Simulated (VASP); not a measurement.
# W3O in VASP: further runs

W3O is run at these levels: PBE; tasks: relaxation of the atoms, single point.

All numbers are computed with VASP 6.6.1; they aren't measurements. Logs are shortened: lines on timing, memory, paths and dates and some standing lists are left out, and cuts for length are marked.

### Step 1. The cell of the first run

The cell holds a slab with vacuum, 4 atoms: a = 2.757 Å, b = 2.757 Å, c = 19.856 Å, α = 90.00°, β = 90.00°, γ = 109.47°.

### Step 2. Relaxation of the atoms, PBE

The input, INCAR:

```
PREC     = Accurate       # precision mode
ENCUT    = 520            # plane-wave cutoff, eV
EDIFF    = 1E-6           # SCF threshold, eV
ISMEAR   = 0              # smearing method
SIGMA    = 0.1            # smearing width, eV
LREAL    = F              # projectors in reciprocal space
LASPH    = T              # aspherical terms in the spheres
NELM     = 100            # most SCF steps
ALGO     = Normal         # electronic algorithm
ISIF     = 2              # what is computed and relaxed
LWAVE    = F              # write WAVECAR
LCHARG   = F              # write CHGCAR
LDIPOL   = T            
IDIPOL   = 3            
DIPOL    = 0.5 0.5 0.358
GGA      = PE             # functional
IBRION   = 2              # ionic algorithm
NSW      = 36             # ionic steps
EDIFFG   = -0.025         # ionic threshold
```

The input, KPOINTS:

```
Automatic mesh
0
Gamma
  10 10 1
```

The input, POSCAR:

```
W3O
1.0
    2.7571643597      0.0000000000      0.0000000000
   -0.9190547866      2.5994794874      0.0000000000
    0.0000000000      0.0000000000     19.8562161029
W O
3 1
Selective dynamics
Direct
    0.5000000000      0.5000000000      0.2014482507  F F F
    0.0000000000      0.0000000000      0.3111437107  F F F
    0.5000000000      0.5000000000      0.4208362792  F F F
    0.8333333333      0.8333333333      0.4973866144  F F T
```

Potentials or basis: VASP PAW PBE potentials, release 64 (W_sv, O).

On the command line:

```
$ cat potpaw_PBE.64/W_sv/POTCAR potpaw_PBE.64/O/POTCAR > POTCAR
$ mpirun -np 1 vasp_std > vasp.out
```

OUTCAR:

```text
PREC = Accurate
   ENCUT = 520
   EDIFF = 1E-6
   ISMEAR = 0
   LREAL = F
   LASPH = T
   NELM = 100
   ISIF = 2
   GGA = PE
   IBRION = 2
   NSW = 36
   EDIFFG = -0.025

 ion  position               nearest neighbor table
   1  0.500  0.500  0.201-   2 2.70   2 2.70   2 3.13   2 3.13
   2  0.000  0.000  0.311-   3 2.70   3 2.70   1 2.70   1 2.70   3 3.13   3 3.13   1 3.13   1 3.13

   3  0.500  0.500  0.421-   4 1.85   4 2.61   2 2.70   2 2.70   2 3.13   2 3.13
   4  0.833  0.833  0.497-   3 1.85   3 2.61

  LATTYP: Found a base centered orthorhombic cell.
 ALAT       =     3.1836991705
 B/A-ratio  =     1.4142135624
 C/A-ratio  =     6.2368380427

  Lattice vectors:

 A1 = (   2.7571643597,   0.0000000000,   0.0000000000)
 A2 = (  -0.9190547866,   2.5994794874,   0.0000000000)
 A3 = (   0.0000000000,   0.0000000000,  19.8562161029)

Analysis of symmetry for initial positions (statically):
=====================================================================
 Subroutine PRICEL returns:
 Original cell was already a primitive cell.

 Routine SETGRP: Setting up the symmetry group for a
 base centered orthorhombic supercell.

 Subroutine GETGRP returns: Found  2 space group operations
 (whereof  2 operations were pure point group operations)
 out of a pool of  8 trial point group operations.

The static configuration has the point symmetry C_1h.

Analysis of symmetry for dynamics (positions and initial velocities):
=====================================================================
 Subroutine PRICEL returns:
 Original cell was already a primitive cell.

 Routine SETGRP: Setting up the symmetry group for a
 base centered orthorhombic supercell.

 Subroutine GETGRP returns: Found  2 space group operations
 (whereof  2 operations were pure point group operations)
 out of a pool of  8 trial point group operations.

The dynamic configuration has the point symmetry C_1h.

Analysis of constrained symmetry for selective dynamics:
=====================================================================
 Subroutine PRICEL returns:
 Original cell was already a primitive cell.

 Routine SETGRP: Setting up the symmetry group for a
 base centered orthorhombic supercell.

 Subroutine GETGRP returns: Found  2 space group operations
 (whereof  2 operations were pure point group operations)
 out of a pool of  8 trial point group operations.

The constrained configuration has the point symmetry C_1h.

 Subroutine INISYM returns: Found  2 space group operations
 (whereof  2 operations are pure point group operations),
 and found     1 'primitive' translations

----------------------------------------------------------------------------------------

                                     Primitive cell

  volume of cell :     142.3133

  direct lattice vectors                    reciprocal lattice vectors
     2.757164360  0.000000000  0.000000000     0.362691472  0.128230800  0.000000000
    -0.919054787  2.599479487  0.000000000     0.000000000  0.384692399  0.000000000
     0.000000000  0.000000000 19.856216103     0.000000000  0.000000000  0.050362063

  length of vectors
     2.757164360  2.757164360 19.856216103     0.384692399  0.384692399  0.050362063

  position of ions in fractional coordinates (direct lattice)
     0.500000000  0.500000000  0.201448251
     0.000000000  0.000000000  0.311143711
     0.500000000  0.500000000  0.420836279
     0.833333333  0.833333333  0.497386614

  ion indices of the primitive-cell ions
   primitive index   ion index
                 1           1
                 2           2
                 3           3
                 4           4

----------------------------------------------------------------------------------------

 KPOINTS: Automatic mesh

Automatic generation of k-mesh.
 Grid dimensions read from file:
 generate k-points for:   10   10    1

 Generating k-lattice:

  Cartesian coordinates                     Fractional coordinates (reciprocal lattice)
     0.036269147  0.012823080  0.000000000     0.100000000 -0.000000000  0.000000000
     0.000000000  0.038469240  0.000000000     0.000000000  0.100000000  0.000000000
     0.000000000  0.000000000  0.050362063     0.000000000  0.000000000  1.000000000

  Length of vectors
     0.038469240  0.038469240  0.050362063

  Shift w.r.t. Gamma in fractional coordinates (k-lattice)
     0.000000000  0.000000000  0.000000000

 Subroutine IBZKPT returns following result:
 ===========================================

 Found     31 irreducible k-points:

 Following reciprocal coordinates:
            Coordinates               Weight
  0.000000  0.000000  0.000000      1.000000
  0.100000  0.000000  0.000000      4.000000
  0.200000  0.000000  0.000000      4.000000
  0.300000 -0.000000  0.000000      4.000000
  0.400000 -0.000000  0.000000      4.000000
  0.500000 -0.000000  0.000000      2.000000
[... 16 lines left out ...]
  0.300000  0.300000  0.000000      2.000000
  0.400000  0.300000  0.000000      4.000000
 [... further k-points ...]
   k-points           NKPTS =     31   k-points in BZ     NKDIM =     31   number of bands    NBANDS=     28
   number of dos      NEDOS =    301   number of ions     NIONS =      4
   total plane-waves  NPLWV =  86400
   dimension x,y,z NGX =    24 NGY =   24 NGZ =  150
   dimension x,y,z NGXF=    48 NGYF=   48 NGZF=  300
   ions per type =               3   1
   NGX,Y,Z   is equivalent  to a cutoff of  14.47, 14.47, 12.56 a.u.
   NGXF,Y,Z  is equivalent  to a cutoff of  28.94, 28.94, 25.12 a.u.
 SYSTEM =  unknown system
   PREC   = accura    normal or accurate (medium, high low for compatibility)
   ISTART =      0    job   : 0-new  1-cont  2-samecut
   ICHARG =      2    charge: 1-file 2-atom 10-const
   ISPIN  =      1    spin polarized calculation?
   LNONCOLLINEAR =      F non collinear calculations
   LSORBIT =      F    spin-orbit coupling
   LASPH  =      T    aspherical Exc in radial PAW
   ENCUT  =  520.0 eV  38.22 Ry    6.18 a.u.   5.13  5.13 36.92*2*pi/ulx,y,z
   NELM   =    100;   NELMIN=  2; NELMDL= -5     # of ELM steps
   EDIFF  = 0.1E-05   stopping-criterion for ELM
   LREAL  =      F    real-space projection
   EDIFFG = -.3E-01   stopping-criterion for IOM
   NSW    =     36    number of steps for IOM
   IBRION =      2    ionic relax: 0-MD 1-quasi-New 2-CG
   NFREE  =      1    steps in history (QN), initial steepest desc. (CG)
   ISIF   =      2    stress and relaxation
   ISYM   =      2    0-nonsym 1-usesym 2-fastsym
   POTIM  = 0.5000    time-step for ionic-motion
   TEBEG  =    0.0;   TEEND  =   0.0 temperature during run
   PSTRESS=    0.0 pullay stress
   NELECT =      48.0000    total number of electrons
   NUPDOWN=      -1.0000    fix difference up-down
   EMIN   =  10.00;   EMAX   =-10.00  energy-range for DOS
   EFERMI =   0.00;   METHOD = LEGACY
   ISMEAR =     0;   SIGMA  =   0.10  broadening in eV -4-tet -1-fermi 0-gaus
   EFERMI_NEDOS =   21; number of points for ismear=-14 and -15
   IALGO  =     38    algorithm
   IMIX   =      4    mixing-type and parameters
     AMIX     =   0.40;   BMIX     =  1.00
     AMIX_MAG =   1.60;   BMIX_MAG =  1.00
  volume/ion in A,a.u.               =      35.58       240.09
  Fermi-wavevector in a.u.,A,eV,Ry     =   1.139568  2.153470 17.668718  1.298614
  Thomas-Fermi vector in A             =   2.276271
   LORBIT       =      0    0 simple, 1 ext, 2 COOP (PROOUT), +10 PAW based schemes
   GGA     = PE    functional components
   LHFCALC =     F    Hartree Fock is set to
   AEXX    =    0.0000 exact exchange contribution
   IVDW    =     0    specifies the selected vdW correction
   LEPSILON=     F    determine dielectric tensor
   LRPA    =     F    only Hartree local field effects (RPA)
 conjugate gradient relaxation of ions
 non-spin polarized calculation
 Gauss-broadening in eV      SIGMA  =   0.10
  energy-cutoff  :      520.00
  volume of cell :      142.31
 maximum number of plane-waves:      3862
 NGX is ok and might be reduce to    24

 dipolmoment           0.000000      0.000000     -0.009845 electrons x Angstroem

--------------------------------------- Ionic step        1  -------------------------------------------

 number of electron      48.0000001 magnetization

 Free energy of the ion-electron system (eV)
  ---------------------------------------------------
  ext. energy  EPLUGINS =         0.00000000
  ---------------------------------------------------
  free energy    TOTEN  =       -43.10197481 eV

  energy without entropy =      -43.08732158  energy(sigma->0) =      -43.09464819

------------------------ aborting loop because EDIFF is reached ----------------------------------------

  FORCE on cell =-STRESS in cart. coord.  units (eV):
  Direction    XX          YY          ZZ          XY          YZ          ZX
  --------------------------------------------------------------------------------------
  -------------------------------------------------------------------------------------
  Total        0.4501598     -0.7178719      0.1758449     -1.6518463      1.0114503      0.7152036
  in kB        5.0679435     -8.0818722      1.9796795    -18.5966477     11.3870076      8.0518326
  external PRESSURE =      -0.3447497 kB  Pullay stress =       0.0000000 kB
[... 61 lines left out ...]
  energy  without entropy=      -43.1265964797  energy(sigma->0) =      -43.13394751

--------------------------------------- Ionic step        3  -------------------------------------------

 number of electron      48.0000002 magnetization

 dipolmoment           0.000000      0.000000      0.079476 electrons x Angstroem

 Free energy of the ion-electron system (eV)
  ---------------------------------------------------
  ext. energy  EPLUGINS =         0.00000000
  ---------------------------------------------------
  free energy    TOTEN  =       -43.14394184 eV

  energy without entropy =      -43.12925728  energy(sigma->0) =      -43.13659956

 E-fermi :   0.4680     XC(G=0):  -6.0180

 val. band max:        0.4555237651   @ k =   0.4000   0.1000   0.0000
 cond. band min:       0.5137536770   @ k =  -0.3000   0.3000   0.0000
 fundamental gap:      0.0582299120
 Fermi energy:         0.4679514976

 k-point     1 :       0.0000    0.0000    0.0000
  band No.  band energies     occupation
      1     -74.5364      2.00000
      2     -73.7603      2.00000
      3     -73.5812      2.00000
      4     -39.1185      2.00000
      5     -38.5019      2.00000
      6     -38.2677      2.00000
[... 733 lines left out ...]
     27       2.3921      0.00000
     28       3.1323      0.00000

 [... further k-points ...]

------------------------ aborting loop because EDIFF is reached ----------------------------------------

 vacuum level on the upper side and lower side of the slab       (xc-potential included)         0.966        -1.136

  FORCE on cell =-STRESS in cart. coord.  units (eV):
  Direction    XX          YY          ZZ          XY          YZ          ZX
  --------------------------------------------------------------------------------------
  -------------------------------------------------------------------------------------
  Total        0.9167945     -0.0449275      2.5546508     -1.3600803      1.9081746      1.3492838
  in kB       10.3213630     -0.5057978     28.7605098    -15.3119177     21.4824173     15.1903696
  external PRESSURE =      12.8586916 kB  Pullay stress =       0.0000000 kB

 VOLUME and BASIS-vectors are now :
 -----------------------------------------------------------------------------
  energy-cutoff  :      520.00
  volume of cell :      142.31
      direct lattice vectors                 reciprocal lattice vectors
     2.757164360  0.000000000  0.000000000     0.362691472  0.128230800  0.000000000
    -0.919054787  2.599479487  0.000000000     0.000000000  0.384692399  0.000000000
     0.000000000  0.000000000 19.856216103     0.000000000  0.000000000  0.050362063
[... 10 lines left out ...]
  FREE ENERGIE OF THE ION-ELECTRON SYSTEM (eV)
  ---------------------------------------------------
  free  energy   TOTEN  =       -43.1439418369 eV

  energy  without entropy=      -43.1292572759  energy(sigma->0) =      -43.13659956

 reached required accuracy - stopping structural energy minimisation

 vacuum level on the upper side and lower side of the slab         7.383         5.242
```

Wall time 8.3 min (1 thread of Intel Xeon 8259CL, shared host); peak memory 0.35 GiB.

Results:

```
Free energy               : -43.1439 eV
Energy gained by relaxing : 10.5 meV/atom
Ionic steps               : 3
Band gap on the k mesh    : zero (bands 24 and 25 overlap by 1.67 eV)
```

Step by step:
```tsv
step	energy change (eV)	largest force on free atoms (eV/Å)	pressure (GPa)
1	0.0000	1.4456	-0.03
2	-0.0393	0.3931	1.64
3	-0.0420	0.0000	1.29
```

Final structure:
```cif
data_structure
_symmetry_space_group_name_H-M 'P 1'
_symmetry_Int_Tables_number 1
_cell_length_a 2.7572
_cell_length_b 2.7572
_cell_length_c 19.8562
_cell_angle_alpha 90.000
_cell_angle_beta 90.000
_cell_angle_gamma 109.471
_cell_volume 142.31
loop_
_atom_site_label
_atom_site_type_symbol
_atom_site_fract_x
_atom_site_fract_y
_atom_site_fract_z
_atom_site_occupancy
W1 W 0.50000 0.50000 0.20145 1
W2 W 0.00000 0.00000 0.31114 1
W3 W 0.50000 0.50000 0.42084 1
O1 O 0.83333 0.83333 0.49456 1
```

Levels at points of the mesh, in eV from the Fermi level:
| k point | band 20 | band 21 | band 22 | band 23 | band 24 | band 25 | band 26 | band 27 | band 28 |
| --- | --- | --- | --- | --- | --- | --- | --- | --- | --- |
| (0.00, 0.00, 0.00) | -2.88 | -1.69 | -1.32 | -1.03 | -0.92 | -0.46 | 0.18 | 1.41 | 1.88 |
| (0.50, 0.00, 0.00) | -3.14 | -2.52 | -1.93 | -0.78 | 0.63 | 1.41 | 1.73 | 2.06 | 2.12 |
| (0.50, 0.50, 0.00) | -2.68 | -2.61 | -1.64 | 0.11 | 1.04 | 1.27 | 1.87 | 3.10 | 3.74 |

Caveat: spin-orbit coupling is left out, which moves the levels of the heavy elements.

### Step 3. Single point, PBE

The input, INCAR:

```
SYSTEM = W3O
ALGO = Normal
DIPOL = 0.5 0.5 0.359
EDIFF = 1E-6
ENCUT = 1000
GGA = PE
GGA_COMPAT = .FALSE.
IDIPOL = 3
ISIF = 2
ISMEAR = 0
LASPH = .TRUE.
LCHARG = .FALSE.
LDIPOL = .TRUE.
LREAL = .FALSE.
LWAVE = .FALSE.
NBANDS = 32
NELM = 120
NELMDL = -8
PREC = Accurate
SIGMA = 0.1
```

The input, KPOINTS:

```
k-points
0
G
  10 10 1
  0 0 0
```

The input, POSCAR:

```
W3O
1.0
    2.7571643597      0.0000000000      0.0000000000
   -0.9190547866      2.5994794874      0.0000000000
    0.0000000000      0.0000000000     19.8562161029
W O
3 1
Direct
    0.5000000000      0.5000000000      0.2014482507
    0.0000000000      0.0000000000      0.3111437107
    0.5000000000      0.5000000000      0.4208362792
    0.6666666667      0.6666666667      0.5038979687
```

Potentials or basis: VASP PAW PBE potentials, release 64 (W_sv, O_h).

On the command line:

```
$ cat potpaw_PBE.64/W_sv/POTCAR potpaw_PBE.64/O_h/POTCAR > POTCAR
$ mpirun -np 1 vasp_std > vasp.out
```

Run time: 9.2 min. Hardware: 1 thread of Intel Xeon Platinum 8488C (Sapphire Rapids), shared host; peak memory 0.61 GiB.

It converged, with:

```
Free energy            : -43.0553 eV
Largest force          : 1.965 eV/Å
Band gap on the k mesh : zero (bands 24 and 25 overlap by 1.69 eV)
```

Forces in eV/Å, atoms in the order of the input:
```
W    0.120  0.169  0.269
W   -0.369 -0.522 -1.858
W    0.191  0.269  1.176
O    0.059  0.084  0.413
```

Levels at points of the mesh, in eV from the Fermi level:
```csv
k point,band 21,band 22,band 23,band 24,band 25,band 26,band 27,band 28
"(0.00, 0.00, 0.00)",-1.82,-1.28,-1.26,-0.67,-0.46,0.72,1.47,1.64
"(0.50, 0.00, 0.00)",-2.47,-1.99,-0.64,0.73,1.61,2.14,2.51,2.62
"(0.50, 0.50, 0.00)",-2.43,-2.23,0.39,1.09,1.28,2.16,3.61,3.63
```

Caveat: spin-orbit coupling is left out, which moves the levels of the heavy elements.

The gap in the log of VASP goes by the Fermi energy; the results here count the filled bands.